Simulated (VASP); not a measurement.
# TePb (Fm-3m) in VASP: further runs

TePb is run at these levels: LDA; tasks: relaxation of cell and atoms, single point.

Everything below comes from runs of VASP 6.6.1. Logs are shortened: lines on timing, memory, paths and dates and some standing lists are left out, and cuts for length are marked.

## Step 1: The cell of the first run

The structure is cubic, space group Fm-3m (No. 225). Conventional cell: a = 6.440 Å, b = 6.440 Å, c = 6.440 Å, α = 90.00°, β = 90.00°, γ = 90.00°. Within 4.2 Å of Pb (site symmetry m-3m) lie 6 Te at 3.22 Å. Within 4.2 Å of Te (site symmetry m-3m) lie 6 Pb at 3.22 Å.

## Step 2: Relaxation of cell and atoms, LDA

Input file INCAR:

```
SYSTEM = TePb
PREC = Accurate ; ENCUT = 500
EDIFF = 1E-7 ; ISMEAR = 0
SIGMA = 0.02 ; LREAL = .FALSE.
LASPH = .TRUE. ; NELM = 120
ALGO = Normal ; ISIF = 3
LWAVE = .FALSE. ; LCHARG = .FALSE.
IBRION = 2 ; NSW = 100
EDIFFG = -0.002 ; GGA_COMPAT = .FALSE.
NELMIN = 4
```

Input file KPOINTS:

```
regular mesh
0
G
  8 8 8
  0 0 0
```

Input file POSCAR:

```
TePb
1.0
    0.0000000000      3.2200000000      3.2200000000
    3.2200000000      0.0000000000      3.2200000000
    3.2200000000      3.2200000000      0.0000000000
Pb Te
1 1
Direct
    0.0000000000      0.0000000000      0.0000000000
    0.5000000000      0.5000000000      0.5000000000
```

Potentials or basis: VASP PAW LDA potentials, release 64 (Pb_d, Te).

Launch:

```bash
$ cat potpaw_LDA.64/Pb_d/POTCAR potpaw_LDA.64/Te/POTCAR > POTCAR
$ mpirun -np 1 vasp_std > vasp.out
```

OUTCAR:

```text
SYSTEM = TePb
   PREC = Accurate
   ENCUT = 500
   EDIFF = 1E-7
   ISMEAR = 0
   LREAL = .FALSE.
   LASPH = .TRUE.
   NELM = 120
   ISIF = 3
   IBRION = 2
   NSW = 100
   EDIFFG = -0.002
   NELMIN = 4

 ion  position               nearest neighbor table
   1  0.000  0.000  0.000-   2 3.22   2 3.22   2 3.22   2 3.22   2 3.22   2 3.22
   2  0.500  0.500  0.500-   1 3.22   1 3.22   1 3.22   1 3.22   1 3.22   1 3.22

  LATTYP: Found a face centered cubic cell.
 ALAT       =     6.4400000000

  Lattice vectors:

 A1 = (   0.0000000000,   3.2200000000,   3.2200000000)
 A2 = (   3.2200000000,   0.0000000000,   3.2200000000)
 A3 = (   3.2200000000,   3.2200000000,   0.0000000000)

Analysis of symmetry for initial positions (statically):
=====================================================================
 Subroutine PRICEL returns:
 Original cell was already a primitive cell.

 Routine SETGRP: Setting up the symmetry group for a
 face centered cubic supercell.

 Subroutine GETGRP returns: Found 48 space group operations
 (whereof 48 operations were pure point group operations)
 out of a pool of 48 trial point group operations.

The static configuration has the point symmetry O_h .

Analysis of symmetry for dynamics (positions and initial velocities):
=====================================================================
 Subroutine PRICEL returns:
 Original cell was already a primitive cell.

 Routine SETGRP: Setting up the symmetry group for a
 face centered cubic supercell.

 Subroutine GETGRP returns: Found 48 space group operations
 (whereof 48 operations were pure point group operations)
 out of a pool of 48 trial point group operations.

The dynamic configuration has the point symmetry O_h .

 Subroutine INISYM returns: Found 48 space group operations
 (whereof 48 operations are pure point group operations),
 and found     1 'primitive' translations

----------------------------------------------------------------------------------------

                                     Primitive cell

  volume of cell :      66.7725

  direct lattice vectors                    reciprocal lattice vectors
     0.000000000  3.220000000  3.220000000    -0.155279503  0.155279503  0.155279503
     3.220000000  0.000000000  3.220000000     0.155279503 -0.155279503  0.155279503
     3.220000000  3.220000000  0.000000000     0.155279503  0.155279503 -0.155279503

  length of vectors
     4.553767671  4.553767671  4.553767671     0.268951989  0.268951989  0.268951989

  position of ions in fractional coordinates (direct lattice)
     0.000000000  0.000000000  0.000000000
     0.500000000  0.500000000  0.500000000

  ion indices of the primitive-cell ions
   primitive index   ion index
                 1           1
                 2           2

----------------------------------------------------------------------------------------

 KPOINTS: regular mesh

Automatic generation of k-mesh.
 Grid dimensions read from file:
 generate k-points for:    8    8    8

 Generating k-lattice:

  Cartesian coordinates                     Fractional coordinates (reciprocal lattice)
    -0.019409938  0.019409938  0.019409938     0.125000000  0.000000000  0.000000000
     0.019409938 -0.019409938  0.019409938     0.000000000  0.125000000  0.000000000
     0.019409938  0.019409938 -0.019409938     0.000000000  0.000000000  0.125000000

  Length of vectors
     0.033618999  0.033618999  0.033618999

  Shift w.r.t. Gamma in fractional coordinates (k-lattice)
     0.000000000  0.000000000  0.000000000

 Subroutine IBZKPT returns following result:
 ===========================================

 Found     29 irreducible k-points:

 Following reciprocal coordinates:
            Coordinates               Weight
  0.000000  0.000000  0.000000      1.000000
  0.125000  0.000000  0.000000      8.000000
  0.250000  0.000000  0.000000      8.000000
  0.375000  0.000000  0.000000      8.000000
  0.500000  0.000000  0.000000      4.000000
  0.125000  0.125000  0.000000      6.000000
[... 16 lines left out ...]
  0.500000  0.250000  0.125000     48.000000
 -0.375000  0.250000  0.125000     24.000000
 [... further k-points ...]
   k-points           NKPTS =     29   k-points in BZ     NKDIM =     29   number of bands    NBANDS=     14
   number of dos      NEDOS =    301   number of ions     NIONS =      2
   total plane-waves  NPLWV =  46656
   dimension x,y,z NGX =    36 NGY =   36 NGZ =   36
   dimension x,y,z NGXF=    72 NGYF=   72 NGZF=   72
   ions per type =               1   1
   NGX,Y,Z   is equivalent  to a cutoff of  13.14, 13.14, 13.14 a.u.
   NGXF,Y,Z  is equivalent  to a cutoff of  26.29, 26.29, 26.29 a.u.
 SYSTEM =  TePb
   PREC   = accura    normal or accurate (medium, high low for compatibility)
   ISTART =      0    job   : 0-new  1-cont  2-samecut
   ICHARG =      2    charge: 1-file 2-atom 10-const
   ISPIN  =      1    spin polarized calculation?
   LNONCOLLINEAR =      F non collinear calculations
   LSORBIT =      F    spin-orbit coupling
   LASPH  =      T    aspherical Exc in radial PAW
   ENCUT  =  500.0 eV  36.75 Ry    6.06 a.u.   8.30  8.30  8.30*2*pi/ulx,y,z
   NELM   =    120;   NELMIN=  4; NELMDL= -5     # of ELM steps
   EDIFF  = 0.1E-06   stopping-criterion for ELM
   LREAL  =      F    real-space projection
   EDIFFG = -.2E-02   stopping-criterion for IOM
   NSW    =    100    number of steps for IOM
   IBRION =      2    ionic relax: 0-MD 1-quasi-New 2-CG
   NFREE  =      1    steps in history (QN), initial steepest desc. (CG)
   ISIF   =      3    stress and relaxation
   ISYM   =      2    0-nonsym 1-usesym 2-fastsym
   POTIM  = 0.5000    time-step for ionic-motion
   TEBEG  =    0.0;   TEEND  =   0.0 temperature during run
   PSTRESS=    0.0 pullay stress
   NELECT =      20.0000    total number of electrons
   NUPDOWN=      -1.0000    fix difference up-down
   EMIN   =  10.00;   EMAX   =-10.00  energy-range for DOS
   EFERMI =   0.00;   METHOD = LEGACY
   ISMEAR =     0;   SIGMA  =   0.02  broadening in eV -4-tet -1-fermi 0-gaus
   EFERMI_NEDOS =   21; number of points for ismear=-14 and -15
   IALGO  =     38    algorithm
   IMIX   =      4    mixing-type and parameters
     AMIX     =   0.40;   BMIX     =  1.00
     AMIX_MAG =   1.60;   BMIX_MAG =  1.00
  volume/ion in A,a.u.               =      33.39       225.30
  Fermi-wavevector in a.u.,A,eV,Ry     =   1.095348  2.069908 16.324109  1.199788
  Thomas-Fermi vector in A             =   2.231670
   LORBIT       =      0    0 simple, 1 ext, 2 COOP (PROOUT), +10 PAW based schemes
   GGA     = CA    functional components
   LHFCALC =     F    Hartree Fock is set to
   AEXX    =    0.0000 exact exchange contribution
   IVDW    =     0    specifies the selected vdW correction
   LEPSILON=     F    determine dielectric tensor
   LRPA    =     F    only Hartree local field effects (RPA)
 conjugate gradient relaxation of ions
 non-spin polarized calculation
 Gauss-broadening in eV      SIGMA  =   0.02
  energy-cutoff  :      500.00
  volume of cell :       66.77
 maximum number of plane-waves:      1719
 NGX is ok and might be reduce to    36

--------------------------------------- Ionic step        1  -------------------------------------------

 number of electron      20.0000001 magnetization

 Free energy of the ion-electron system (eV)
  ---------------------------------------------------
  ext. energy  EPLUGINS =         0.00000000
  ---------------------------------------------------
  free energy    TOTEN  =        -8.76858941 eV

  energy without entropy =       -8.76858941  energy(sigma->0) =       -8.76858941

------------------------ aborting loop because EDIFF is reached ----------------------------------------

  FORCE on cell =-STRESS in cart. coord.  units (eV):
  Direction    XX          YY          ZZ          XY          YZ          ZX
  --------------------------------------------------------------------------------------
  -------------------------------------------------------------------------------------
  Total       -0.5035754     -0.5035754     -0.5035754      0.0000000      0.0000000      0.0000000
  in kB      -12.0830740    -12.0830740    -12.0830740      0.0000000      0.0000000      0.0000000
  external PRESSURE =     -12.0830740 kB  Pullay stress =       0.0000000 kB

 VOLUME and BASIS-vectors are now :
 -----------------------------------------------------------------------------
  energy-cutoff  :      500.00
  volume of cell :       66.77
      direct lattice vectors                 reciprocal lattice vectors
     0.000000000  3.220000000  3.220000000    -0.155279503  0.155279503  0.155279503
     3.220000000  0.000000000  3.220000000     0.155279503 -0.155279503  0.155279503
     3.220000000  3.220000000  0.000000000     0.155279503  0.155279503 -0.155279503
[... 37 lines left out ...]
 POSITION                                       TOTAL-FORCE (eV/Angst)
 -----------------------------------------------------------------------------------
     -0.00000      3.18089      3.18089         0.000000     -0.000000     -0.000000
      3.18089      3.18089      3.18089         0.000000      0.000000      0.000000
 -----------------------------------------------------------------------------------
    total drift:                               -0.000000     -0.000000      0.000000

  FREE ENERGIE OF THE ION-ELECTRON SYSTEM (eV)
  ---------------------------------------------------
  free  energy   TOTEN  =        -8.7740927087 eV

  energy  without entropy=       -8.7740927087  energy(sigma->0) =       -8.77409271

--------------------------------------- Ionic step        3  -------------------------------------------

 number of electron      19.9999999 magnetization

 Free energy of the ion-electron system (eV)
  ---------------------------------------------------
  ext. energy  EPLUGINS =         0.00000000
  ---------------------------------------------------
  free energy    TOTEN  =        -8.77520347 eV

  energy without entropy =       -8.77520347  energy(sigma->0) =       -8.77520347

 E-fermi :   6.0060     XC(G=0):  -9.7344

 val. band max:        5.9046025164   @ k =   0.5000   0.0000   0.0000
 cond. band min:       6.4626926188   @ k =   0.5000   0.0000   0.0000
 fundamental gap:      0.5580901024
 Fermi energy:         6.0059591789

 k-point     1 :       0.0000    0.0000    0.0000
  band No.  band energies     occupation
      1     -10.8395      2.00000
      2     -10.8395      2.00000
      3     -10.8227      2.00000
      4     -10.8227      2.00000
      5     -10.8227      2.00000
      6      -6.4662      2.00000
      7       0.3161      2.00000
      8       4.4114      2.00000
      9       4.4114      2.00000
     10       4.4114      2.00000
     11       9.9247      0.00000
     12       9.9247      0.00000
     13       9.9247      0.00000
     14      11.5945      0.00000

 k-point     2 :       0.1250    0.0000    0.0000
  band No.  band energies     occupation
      1     -10.8417      2.00000
      2     -10.8417      2.00000
      3     -10.8223      2.00000
      4     -10.8202      2.00000
      5     -10.8202      2.00000
      6      -6.3253      2.00000
      7      -0.1701      2.00000
      8       4.4543      2.00000
      9       4.4543      2.00000
     10       4.6916      2.00000
[... 362 lines left out ...]
 k-point    24 :      -0.3750    0.2500    0.1250
  band No.  band energies     occupation
      1     -10.8755      2.00000
      2     -10.8491      2.00000
      3     -10.8159      2.00000
      4     -10.8089      2.00000
      5     -10.7992      2.00000
      6      -4.7183      2.00000
      7      -2.6550      2.00000
      8       2.9045      2.00000
      9       3.1303      2.00000
     10       5.3844      2.00000
     11       7.0837      0.00000
     12       9.4323      0.00000
     13       9.9344      0.00000
     14      12.6276      0.00000

 [... further k-points ...]

------------------------ aborting loop because EDIFF is reached ----------------------------------------

  FORCE on cell =-STRESS in cart. coord.  units (eV):
  Direction    XX          YY          ZZ          XY          YZ          ZX
  --------------------------------------------------------------------------------------
  -------------------------------------------------------------------------------------
  Total       -0.0023706     -0.0023706     -0.0023706      0.0000000      0.0000000      0.0000000
  in kB       -0.0583853     -0.0583853     -0.0583853      0.0000000      0.0000000      0.0000000
  external PRESSURE =      -0.0583853 kB  Pullay stress =       0.0000000 kB

 VOLUME and BASIS-vectors are now :
 -----------------------------------------------------------------------------
  energy-cutoff  :      500.00
  volume of cell :       65.05
      direct lattice vectors                 reciprocal lattice vectors
    -0.000000000  3.192136626  3.192136626    -0.156634900  0.156634900  0.156634900
     3.192136626 -0.000000000  3.192136626     0.156634900 -0.156634900  0.156634900
     3.192136626  3.192136626 -0.000000000     0.156634900  0.156634900 -0.156634900

 POSITION                                       TOTAL-FORCE (eV/Angst)
 -----------------------------------------------------------------------------------
      0.00000      0.00000      0.00000         0.000000     -0.000000      0.000000
      3.19214      3.19214      3.19214        -0.000000      0.000000     -0.000000
 -----------------------------------------------------------------------------------
    total drift:                               -0.000000      0.000000      0.000000

  FREE ENERGIE OF THE ION-ELECTRON SYSTEM (eV)
  ---------------------------------------------------
  free  energy   TOTEN  =        -8.7752034695 eV

  energy  without entropy=       -8.7752034695  energy(sigma->0) =       -8.77520347

 reached required accuracy - stopping structural energy minimisation
```

Wall time 77 s (1 thread of Intel Xeon 8481C, shared host); peak memory 0.19 GiB.

Results:

| Quantity | Value |
| --- | --- |
| Free energy | -8.7752 eV |
| Relaxed volume | 32.53 Å³/atom |
| Relaxed cell | a = 4.514 Å, b = 4.514 Å, c = 4.514 Å, α = 60.00°, β = 60.00°, γ = 60.00° |
| Space group after relaxing (to 0.1 Å) | Fm-3m (No. 225) |
| Energy gained by relaxing | 3.3 meV/atom |
| Ionic steps | 3 |
| Pressure after relaxing | 0.0 GPa |
| Band gap on the k mesh | 0.56 eV |

Step by step:
```tsv
step	energy change (eV)	largest force (eV/Å)	pressure (GPa)	volume (Å³)
1	0.0000	0.0000	-1.21	66.77
2	-0.0055	0.0000	0.53	64.37
3	-0.0066	0.0000	-0.01	65.05
```

Final structure:
```
CELL_PARAMETERS angstrom
0.00000 3.19214 3.19214
3.19214 0.00000 3.19214
3.19214 3.19214 0.00000
ATOMIC_POSITIONS crystal
Pb 0.00000 0.00000 0.00000
Te 0.50000 0.50000 0.50000
```

Levels at points of the mesh, in eV from the valence-band top:
| k point | band 6 | band 7 | band 8 | band 9 | band 10 | band 11 | band 12 | band 13 | band 14 |
| --- | --- | --- | --- | --- | --- | --- | --- | --- | --- |
| (0.00, 0.00, 0.00) | -12.37 | -5.59 | -1.49 | -1.49 | -1.49 | 4.02 | 4.02 | 4.02 | 5.69 |
| (0.50, 0.00, 0.00) | -10.84 | -8.84 | -0.99 | -0.99 | 0.00 | 0.56 | 1.11 | 1.11 | 8.33 |
| (0.50, 0.50, 0.00) | -10.55 | -7.42 | -4.82 | -3.03 | -3.03 | 3.09 | 5.51 | 5.51 | 6.81 |

Caveat: spin-orbit coupling is left out, which moves the levels of the heavy elements. A k mesh can miss the band edges.

## Step 3: Single point, LDA

This run uses another cell than the first one, of 32.48 Å³/atom.

Input file INCAR:

```
  PREC = Accurate
  ENCUT = 500
  EDIFF = 1E-6
  ISMEAR = 0
  SIGMA = 0.02
  LREAL = False
  LASPH = True
  NELM = 120
  ALGO = Normal
  ISIF = 2
  LWAVE = False
  LCHARG = False
  NBANDS = 17
  GGA_COMPAT = False
```

Input file KPOINTS:

```
Automatic mesh
0
Gamma
  8 8 8
```

Input file POSCAR:

```
TePb
1.0
    0.0000000000      3.1904425253      3.1904425253
    3.1904425253      0.0000000000      3.1904425253
    3.1904425253      3.1904425253      0.0000000000
Pb Te
1 1
Direct
    0.0000000000      0.0000000000      0.0000000000
    0.5000000000      0.5000000000      0.5000000000
```

Potentials or basis: VASP PAW LDA potentials, release 64 (Pb_d, Te).

Launch:

```bash
$ cat potpaw_LDA.64/Pb_d/POTCAR potpaw_LDA.64/Te/POTCAR > POTCAR
$ mpirun -np 1 vasp_std > vasp.out
```

Wall time 48 s (1 thread of Intel Xeon 8481C, shared host); peak memory 0.18 GiB.

The run converged. Its results:

```yaml
Free_energy: -8.7747 eV
Pressure: 0.1 GPa
Band_gap_on_the_k_mesh: 0.55 eV
```

Levels at points of the mesh, in eV from the valence-band top:
```tsv
k point	band 8	band 9	band 10	band 11	band 12	band 13
(0.00, 0.00, 0.00)	-1.50	-1.50	-1.50	4.02	4.02	4.02
(0.50, 0.00, 0.00)	-1.00	-1.00	0.00	0.55	1.10	1.10
(0.50, 0.50, 0.00)	-4.83	-3.04	-3.04	3.08	5.52	5.52
```

Caveat: spin-orbit coupling is left out, which moves the levels of the heavy elements. A k mesh can miss the band edges.
